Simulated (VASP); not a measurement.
A run of VASP 6.6.1:

INCAR

```
  PREC = Accurate
  ENCUT = 600
  EDIFF = 1E-6
  ISMEAR = 0
  SIGMA = 0.01
  LREAL = False
  LASPH = True
  NELM = 200
  ALGO = Normal
  ISIF = 2
  LWAVE = False
  LCHARG = False
  LMAXMIX = 4
  LDAU = True
  LDAUTYPE = 2
  LDAUL = -1 2 -1
  LDAUU = 0 3 0
  LDAUJ = 0 0 0
  LDAUPRINT = 1
  GGA = PE
  NBANDS = 28
  GGA_COMPAT = False
```

KPOINTS

```
regular mesh
0
Gamma
  4 4 4
```

File POSCAR:

```
BaTiO3
1.0
    3.9998000000      0.0000000000      0.0000000000
    0.0000000000      3.9998000000      0.0000000000
    0.0000000000      0.0000000000      4.0180000000
Ba Ti O
1 1 3
Direct
    0.0000000000      0.0000000000      0.0000000000
    0.5000000000      0.5000000000      0.4900000000
    0.5000000000      0.5000000000      0.0190000000
    0.5000000000      0.0000000000      0.5170000000
    0.0000000000      0.5000000000      0.5170000000
```

Potentials or basis: VASP PAW PBE potentials, release 64 (Ba_sv, Ti_sv, O).

The run is started by

```console
$ cat potpaw_PBE.64/Ba_sv/POTCAR potpaw_PBE.64/Ti_sv/POTCAR potpaw_PBE.64/O/POTCAR > POTCAR
$ mpirun -np 1 vasp_std > vasp.out
```

Hardware: 1 thread of Intel(R) Xeon(R) Processor (Emerald Rapids), on a shared host.

Task: Estimate the wall time of this run.

Result: Run time: 52 s on 1 thread of Intel(R) Xeon(R) Processor (Emerald Rapids) (shared host), peak memory 0.2 GiB. Counts: scf iterations 17, k points 18.
